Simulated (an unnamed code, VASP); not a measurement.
# Two plane-wave programs on Be2CdO3

```xyz
6
Lattice="2.6621 -3.8587 0.0000 2.6621 3.8587 0.0000 0.0000 0.0000 2.8104" Properties=species:S:1:pos:R:3 pbc="T T T"
Be    2.6621   -1.1070    0.0000
Be    2.6621    1.1070    0.0000
Cd    0.0000    0.0000    0.0000
O     1.3311    1.9293    0.0000
O     1.3311   -1.9293    0.0000
O     2.6621    0.0000    1.4052
```

Change from the starting cell: species swapped into the ErB2Ir3 type (C2/m, No. 12).

Alike in both runs: task relaxation of cell and atoms; functional PBE; k mesh 8 × 8 × 14; occupations gaussian, width 0.1 eV; no spin polarisation.

|  | VASP | unnamed code |
| --- | --- | --- |
| version | VASP 6.6.1 | unnamed code |
| potentials or method | VASP PAW PBE potentials, release 64 (Be, Cd, O) | scalar-relativistic, plane waves, PAW |
| plane-wave cutoff (eV) | 600 | 420 |
| valence electrons in the cell | 34 | 42 |

VASP gave:

| Quantity | Value |
| --- | --- |
| gap on the k mesh at the Fermi level, each at its own relaxed structure (eV) | none |
| relaxed volume (Å³/atom) | 9.65 |
| relaxed length of the cell vector where the two differ most in proportion (Å) | 4.706 |

Problem. Estimate the unnamed code's values.

Solution. gap on the k mesh at the Fermi level, each at its own relaxed structure (eV): none; relaxed volume (Å³/atom): 9.62; relaxed length of the cell vector where the two differ most in proportion (Å): 4.699.

A gap of «none» marks a metal or a gap that the smearing closes. VASP's potentials hold 34 valence electrons a cell and the unnamed code's 42, so a difference there can come from the potentials and not from the codes.

Run times:

|  | VASP | unnamed code |
| --- | --- | --- |
| wall time | not given | 124 s |
| run on | 1 core | 1 thread |
| processor | Intel Xeon 6975P-C (Granite Rapids) | Intel Xeon Platinum 8259CL (Skylake/Cascade Lake) |
| launch command | `mpirun -np 1 vasp_std > vasp.out` | `dft run input.yaml --threads 1 --pin off --max-ram 2560MiB --backend cpu --events-out ev --progress --plain --runs-dir out` |

Each time is that of a single run on a host shared with other jobs, which can slow it. The unnamed code's time covers its whole relaxation, of 6 steps. The unnamed code was a development build.
